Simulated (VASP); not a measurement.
# CaO (P1) in VASP: relaxation of cell and atoms with PBE

Aim: the relaxation of cell and atoms of CaO with PBE.

All numbers are computed with VASP 6.6.1; they aren't measurements. Logs are shortened: lines on timing, memory, paths and dates and some standing lists are left out, and cuts for length are marked.

### Step 1. The cell of the first run

The typed cell holds 8 atoms: a = 3.351 Å, b = 5.924 Å, c = 6.136 Å, α = 98.01°, β = 105.51°, γ = 89.02°.

### Step 2. Relaxation of cell and atoms, PBE

INCAR

```
PREC = Accurate
ENCUT = 600
EDIFF = 1E-6
ISMEAR = 0
SIGMA = 0.1
LREAL = False
LASPH = True
NELM = 80
ALGO = Normal
ISIF = 3
LWAVE = False
LCHARG = False
GGA = PE
IBRION = 2
NSW = 80
EDIFFG = -0.025
```

KPOINTS

```
Automatic mesh
0
Gamma
  4 2 4
```

POSCAR

```
CaO
1.0
    1.6504786959     -2.9163662283     -0.0146200838
   -5.1050873687     -3.0050768368     -0.0804661356
   -0.0316620949      1.8965975774     -5.8353724330
Ca O
4 4
Direct
    0.0751415367      0.7074844837      0.2241487614
    0.6406164757      0.2156844369      0.2527665053
    0.3957835381      0.7789127778      0.7537716605
    0.8632219741      0.2974502135      0.7577530815
    0.4884598373      0.5003214018      0.0063908504
    0.0096736526      0.0007827524      0.0067606810
    0.7769225324      0.9162117202      0.4981579139
    0.2501804430      0.4164855438      0.5002505261
```

Potentials or basis: VASP PAW PBE potentials, release 64 (Ca_sv, O).

The run is started by

```
$ cat potpaw_PBE.64/Ca_sv/POTCAR potpaw_PBE.64/O/POTCAR > POTCAR
$ mpirun -np 1 vasp_std > vasp.out
```

OUTCAR:

```text
PREC = Accurate
   ENCUT = 600
   EDIFF = 1E-6
   ISMEAR = 0
   LREAL = False
   LASPH = True
   NELM = 80
   ISIF = 3
   GGA = PE
   IBRION = 2
   NSW = 80
   EDIFFG = -0.025

 ion  position               nearest neighbor table
   1  0.075  0.707  0.224-   6 2.31   5 2.32   7 2.37   5 2.38   8 2.54   3 3.11
   2  0.641  0.216  0.253-   5 2.38   8 2.41   6 2.42   8 2.44   7 2.44   6 2.49   4 2.96
   3  0.396  0.779  0.754-   5 2.38   8 2.44   7 2.45   6 2.49   7 2.49   6 2.50   1 3.11
   4  0.863  0.297  0.758-   8 2.40   5 2.41   6 2.45   5 2.46   8 2.47   7 2.55   2 2.96
   5  0.488  0.500  0.006-   1 2.32   2 2.38   3 2.38   1 2.38   4 2.41   4 2.46
   6  0.010  0.001  0.007-   1 2.31   2 2.42   4 2.45   3 2.49   2 2.49   3 2.50
   7  0.777  0.916  0.498-   1 2.37   2 2.44   3 2.45   3 2.49   4 2.55
   8  0.250  0.416  0.500-   4 2.40   2 2.41   2 2.44   3 2.44   4 2.47   1 2.54

  LATTYP: Found a triclinic cell.
 ALAT       =     3.3510424721
 B/A-ratio  =     2.0162291018
 C/A-ratio  =     1.8310515685
 COS(alpha) =     0.0103693191
 COS(beta)  =     0.2673951620
 COS(gamma) =     0.4809919522

  Lattice vectors:

 A1 = (   1.6504786959,  -2.9163662283,  -0.0146200838)
 A2 = (   6.7555660646,   0.0887106085,   0.0658460518)
 A3 = (   0.0316620949,  -1.8965975774,   5.8353724330)

Analysis of symmetry for initial positions (statically):
=====================================================================
 Subroutine PRICEL returns:
 Original cell was already a primitive cell.

 Routine SETGRP: Setting up the symmetry group for a
 triclinic supercell.

 Subroutine GETGRP returns: Found  1 space group operations
 (whereof  1 operations were pure point group operations)
 out of a pool of  2 trial point group operations.

The static configuration has the point symmetry C_1 .

Analysis of symmetry for dynamics (positions and initial velocities):
=====================================================================
 Subroutine PRICEL returns:
 Original cell was already a primitive cell.

 Routine SETGRP: Setting up the symmetry group for a
 triclinic supercell.

 Subroutine GETGRP returns: Found  1 space group operations
 (whereof  1 operations were pure point group operations)
 out of a pool of  2 trial point group operations.

The dynamic configuration has the point symmetry C_1 .

 Subroutine INISYM returns: Found  1 space group operations
 (whereof  1 operations are pure point group operations),
 and found     1 'primitive' translations

----------------------------------------------------------------------------------------

                                     Primitive cell

  volume of cell :     116.2086

  direct lattice vectors                    reciprocal lattice vectors
     1.650478696 -2.916366228 -0.014620084     0.152212134 -0.256328241 -0.084137025
    -5.105087369 -3.005076837 -0.080466136    -0.146682912 -0.082882190 -0.026142268
    -0.031662095  1.896597577 -5.835372433     0.001641310  0.001785105 -0.170797383

  length of vectors
     3.351042472  5.924430659  6.135931575     0.309760778  0.170495608  0.170814597

  position of ions in fractional coordinates (direct lattice)
     0.075141537  0.707484484  0.224148761
     0.640616476  0.215684437  0.252766505
     0.395783538  0.778912778  0.753771660
     0.863221974  0.297450213  0.757753081
     0.488459837  0.500321402  0.006390850
     0.009673653  0.000782752  0.006760681
     0.776922532  0.916211720  0.498157914
     0.250180443  0.416485544  0.500250526

  ion indices of the primitive-cell ions
   primitive index   ion index
                 1           1
                 2           2
                 3           3
                 4           4
                 5           5
                 6           6
                 7           7
                 8           8

----------------------------------------------------------------------------------------

 KPOINTS: Automatic mesh

Automatic generation of k-mesh.
 Grid dimensions read from file:
 generate k-points for:    4    2    4

 Generating k-lattice:

  Cartesian coordinates                     Fractional coordinates (reciprocal lattice)
     0.038053033 -0.064082060 -0.021034256     0.250000000 -0.000000000 -0.000000000
    -0.073341456 -0.041441095 -0.013071134     0.000000000  0.500000000  0.000000000
     0.000410327  0.000446276 -0.042699346    -0.000000000 -0.000000000  0.250000000

  Length of vectors
     0.077440195  0.085247804  0.042703649

  Shift w.r.t. Gamma in fractional coordinates (k-lattice)
     0.000000000  0.000000000  0.000000000

 Subroutine IBZKPT returns following result:
 ===========================================

 Found     20 irreducible k-points:

 Following reciprocal coordinates:
            Coordinates               Weight
  0.000000  0.000000  0.000000      1.000000
  0.250000 -0.000000  0.000000      2.000000
  0.500000 -0.000000  0.000000      1.000000
  0.000000  0.500000  0.000000      1.000000
  0.250000  0.500000  0.000000      2.000000
  0.500000  0.500000  0.000000      1.000000
[... 12 lines left out ...]
  0.250000  0.500000  0.500000      2.000000
  0.500000  0.500000  0.500000      1.000000
   k-points           NKPTS =     20   k-points in BZ     NKDIM =     20   number of bands    NBANDS=     38
   number of dos      NEDOS =    301   number of ions     NIONS =      8
   total plane-waves  NPLWV =  67200
   dimension x,y,z NGX =    28 NGY =   48 NGZ =   50
   dimension x,y,z NGXF=    56 NGYF=   96 NGZF=  100
   ions per type =               4   4
   NGX,Y,Z   is equivalent  to a cutoff of  13.89, 13.47, 13.55 a.u.
   NGXF,Y,Z  is equivalent  to a cutoff of  27.78, 26.94, 27.09 a.u.
 SYSTEM =  unknown system
   PREC   = accura    normal or accurate (medium, high low for compatibility)
   ISTART =      0    job   : 0-new  1-cont  2-samecut
   ICHARG =      2    charge: 1-file 2-atom 10-const
   ISPIN  =      1    spin polarized calculation?
   LNONCOLLINEAR =      F non collinear calculations
   LSORBIT =      F    spin-orbit coupling
   LASPH  =      T    aspherical Exc in radial PAW
   ENCUT  =  600.0 eV  44.10 Ry    6.64 a.u.   6.69 11.83 12.25*2*pi/ulx,y,z
   NELM   =     80;   NELMIN=  2; NELMDL= -5     # of ELM steps
   EDIFF  = 0.1E-05   stopping-criterion for ELM
   LREAL  =      F    real-space projection
   EDIFFG = -.3E-01   stopping-criterion for IOM
   NSW    =     80    number of steps for IOM
   IBRION =      2    ionic relax: 0-MD 1-quasi-New 2-CG
   NFREE  =      1    steps in history (QN), initial steepest desc. (CG)
   ISIF   =      3    stress and relaxation
   ISYM   =      2    0-nonsym 1-usesym 2-fastsym
   POTIM  = 0.5000    time-step for ionic-motion
   TEBEG  =    0.0;   TEEND  =   0.0 temperature during run
   PSTRESS=    0.0 pullay stress
   NELECT =      64.0000    total number of electrons
   NUPDOWN=      -1.0000    fix difference up-down
   EMIN   =  10.00;   EMAX   =-10.00  energy-range for DOS
   EFERMI =   0.00;   METHOD = LEGACY
   ISMEAR =     0;   SIGMA  =   0.10  broadening in eV -4-tet -1-fermi 0-gaus
   EFERMI_NEDOS =   21; number of points for ismear=-14 and -15
   IALGO  =     38    algorithm
   IMIX   =      4    mixing-type and parameters
     AMIX     =   0.40;   BMIX     =  1.00
     AMIX_MAG =   1.60;   BMIX_MAG =  1.00
  volume/ion in A,a.u.               =      14.53        98.03
  Fermi-wavevector in a.u.,A,eV,Ry     =   1.341906  2.535835 24.500171  1.800712
  Thomas-Fermi vector in A             =   2.470102
   LORBIT       =      0    0 simple, 1 ext, 2 COOP (PROOUT), +10 PAW based schemes
   GGA     = PE    functional components
   LHFCALC =     F    Hartree Fock is set to
   AEXX    =    0.0000 exact exchange contribution
   IVDW    =     0    specifies the selected vdW correction
   LEPSILON=     F    determine dielectric tensor
   LRPA    =     F    only Hartree local field effects (RPA)
 conjugate gradient relaxation of ions
 non-spin polarized calculation
 Gauss-broadening in eV      SIGMA  =   0.10
  energy-cutoff  :      600.00
  volume of cell :      116.21
 maximum number of plane-waves:      3899
 NGX is ok and might be reduce to    28

--------------------------------------- Ionic step        1  -------------------------------------------

 number of electron      63.9999993 magnetization

 Free energy of the ion-electron system (eV)
  ---------------------------------------------------
  ext. energy  EPLUGINS =         0.00000000
  ---------------------------------------------------
  free energy    TOTEN  =       -49.88990949 eV

  energy without entropy =      -49.88990949  energy(sigma->0) =      -49.88990949

------------------------ aborting loop because EDIFF is reached ----------------------------------------

  FORCE on cell =-STRESS in cart. coord.  units (eV):
  Direction    XX          YY          ZZ          XY          YZ          ZX
  --------------------------------------------------------------------------------------
  -------------------------------------------------------------------------------------
  Total       -1.1949557     -1.2300154     -0.5157853     -1.1483762     -0.4223327     -0.7008518
  in kB      -16.4749552    -16.9583258     -7.1111747    -15.8327586     -5.8227361     -9.6627021
  external PRESSURE =     -13.5148186 kB  Pullay stress =       0.0000000 kB
[... 107 lines left out ...]
  FREE ENERGIE OF THE ION-ELECTRON SYSTEM (eV)
  ---------------------------------------------------
  free  energy   TOTEN  =       -50.0681229583 eV

  energy  without entropy=      -50.0681229583  energy(sigma->0) =      -50.06812296

[... ionic steps 4 to 9 ...]

--------------------------------------- Ionic step       10  -------------------------------------------

 number of electron      63.9999999 magnetization

------------------------ aborting loop because EDIFF is reached ----------------------------------------

  FORCE on cell =-STRESS in cart. coord.  units (eV):
  Direction    XX          YY          ZZ          XY          YZ          ZX
  --------------------------------------------------------------------------------------
  -------------------------------------------------------------------------------------
  Total        0.1170657      0.0694413     -0.0119342     -0.0270337      0.0276436      0.0263740
  in kB        1.6511338      0.9794232     -0.1683237     -0.3812930      0.3898944      0.3719871
  external PRESSURE =       0.8207444 kB  Pullay stress =       0.0000000 kB
[... 69 lines left out ...]
  energy  without entropy=      -50.1376104212  energy(sigma->0) =      -50.13761042

--------------------------------------- Ionic step       12  -------------------------------------------

 number of electron      64.0000000 magnetization

 Free energy of the ion-electron system (eV)
  ---------------------------------------------------
  ext. energy  EPLUGINS =         0.00000000
  ---------------------------------------------------
  free energy    TOTEN  =       -50.13815250 eV

  energy without entropy =      -50.13815250  energy(sigma->0) =      -50.13815250

 E-fermi :   2.8662     XC(G=0): -10.3443

 val. band max:        2.4431691009   @ k =   0.0000   0.0000   0.0000
 cond. band min:       6.1313425866   @ k =   0.5000   0.5000   0.0000
 fundamental gap:      3.6881734858
 Fermi energy:         2.8661580203

 k-point     1 :       0.0000    0.0000    0.0000
  band No.  band energies     occupation
      1     -35.8056      2.00000
      2     -35.7285      2.00000
      3     -35.3936      2.00000
      4     -35.3225      2.00000
      5     -17.5302      2.00000
      6     -17.4372      2.00000
[... 844 lines left out ...]
  FREE ENERGIE OF THE ION-ELECTRON SYSTEM (eV)
  ---------------------------------------------------
  free  energy   TOTEN  =       -50.1381525013 eV

  energy  without entropy=      -50.1381525012  energy(sigma->0) =      -50.13815250

 reached required accuracy - stopping structural energy minimisation
```

Run time: 11 min. Hardware: 1 thread of AMD EPYC 7R13 (Zen 3), shared host; peak memory 0.28 GiB.

What came out:

- Free energy: -50.1382 eV
- Relaxed volume: 14.21 Å³/atom
- Relaxed cell: a = 3.354 Å, b = 5.809 Å, c = 6.144 Å, α = 99.03°, β = 105.73°, γ = 89.99°
- Space group after relaxing (to 0.1 Å): R3m (No. 160)
- Energy gained by relaxing: 31.0 meV/atom
- Ionic steps: 12
- Pressure after relaxing: 0.0 GPa
- Largest force after relaxing: 0.018 eV/Å
- Band gap on the k mesh: 3.69 eV (least direct gap 3.88 eV)

Forces in eV/Å, atoms in the order of the input:
```
Ca   0.002  0.007 -0.002
Ca   0.003 -0.014  0.007
Ca   0.002  0.007 -0.001
Ca  -0.007  0.003  0.012
O   -0.002 -0.006 -0.014
O   -0.006 -0.007 -0.011
O    0.006 -0.003 -0.003
O    0.004  0.013  0.012
```

The path:
```tsv
step	energy change (eV)	largest force (eV/Å)	pressure (GPa)	volume (Å³)
1	0.0000	1.2957	-1.35	116.21
2	-0.1645	0.5418	-0.05	114.15
3	-0.1782	0.4916	0.56	113.36
4	-0.2109	0.3046	-0.04	113.88
5	-0.2220	0.2611	-0.57	114.40
6	-0.2379	0.1453	0.13	113.58
7	-0.2397	0.1421	0.50	113.20
8	-0.2463	0.0700	-0.09	113.83
9	-0.2464	0.0840	-0.20	113.93
10	-0.2477	0.0507	0.08	113.59
11	-0.2477	0.0471	0.15	113.53
12	-0.2482	0.0180	0.00	113.69
```

Final structure:
```cif
data_structure
_symmetry_space_group_name_H-M 'P 1'
_symmetry_Int_Tables_number 1
_cell_length_a 3.3540
_cell_length_b 5.8092
_cell_length_c 6.1442
_cell_angle_alpha 99.025
_cell_angle_beta 105.725
_cell_angle_gamma 89.986
_cell_volume 113.69
loop_
_atom_site_label
_atom_site_type_symbol
_atom_site_fract_x
_atom_site_fract_y
_atom_site_fract_z
_atom_site_occupancy
Ca1 Ca 0.12269 0.70772 0.24630 1
Ca2 Ca 0.62193 0.20765 0.24699 1
Ca3 Ca 0.37845 0.79270 0.75484 1
Ca4 Ca 0.87905 0.29268 0.75568 1
O1 O 0.50182 0.50025 0.00316 1
O2 O 0.00163 0.00024 0.00307 1
O3 O 0.74659 0.91593 0.49467 1
O4 O 0.24784 0.41617 0.49528 1
```

Caveat: the k points lie up to 0.55 Å⁻¹ apart in the final cell. A k mesh can miss the band edges.
